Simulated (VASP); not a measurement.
## Te2Mo: single point with PBEsol

Te2Mo:

```
Te Mo
1.0
     3.47065    0.00000    0.00000
    -1.73533    3.00567    0.00000
     0.00000    0.00000   13.78474
Te Mo
4 2
Direct
  0.66667 0.33333 0.37900
  0.33333 0.66667 0.87900
  0.66667 0.33333 0.12100
  0.33333 0.66667 0.62100
  0.66667 0.33333 0.75000
  0.33333 0.66667 0.25000
```

```
Program                : VASP 6.6.1
Task                   : single point
Functional             : PBEsol
Potentials or basis    : VASP PAW PBE potentials, release 64 (Te, Mo_sv)
Cutoff                 : 520 eV
k mesh                 : 9 × 9 × 2
Occupations            : fermi-dirac, width 0.05 eV
Spin                   : no spin polarisation
Dipole correction      : no
Further INCAR settings : ALGO = Normal; EDIFF = 1e-06; NBANDS = 35
```

| Property | Result |
| --- | --- |
| Pressure | 3.5 GPa |
| Largest force | 0.538 eV/Å |
| Band gap on the k mesh | 0.73 eV (least direct gap 1.10 eV) |

Forces on the atoms (eV/Å):
```
Te   0.000  0.000  0.538
Te   0.000  0.000  0.538
Te   0.000  0.000 -0.538
Te   0.000  0.000 -0.538
Mo   0.000  0.000  0.000
Mo   0.000  0.000  0.000
```

Stress tensor (GPa, compression positive):
```
2.88 0.00 0.00
0.00 2.88 0.00
0.00 0.00 4.76
```

Levels at points of the mesh, in eV from the valence-band top:
```
           k point  band 22  band 23  band 24  band 25  band 26  band 27  band 28  band 29  band 30  band 31
(0.00, 0.00, 0.00)    -1.13    -1.10    -1.10    -0.29     0.00     3.05     3.05     3.19     3.19     3.32
(0.00, 0.00, 0.50)    -1.12    -1.12    -1.12    -0.08    -0.08     3.09     3.09     3.09     3.09     3.49
```

Wall time 80 s on 1 thread of Intel(R) Xeon(R) 6975P-C (Granite Rapids) (shared host), peak memory 0.33 GiB.

Caveat: the cell stands under pressure; the PAW data sets were made with another functional, which shifts forces and pressure a little; spin-orbit coupling is left out, which moves the levels of the heavy elements; this functional lacks dispersion, which binds layers or chains, so the pressure and a relaxed spacing across them are unreliable. A k mesh can miss the band edges.
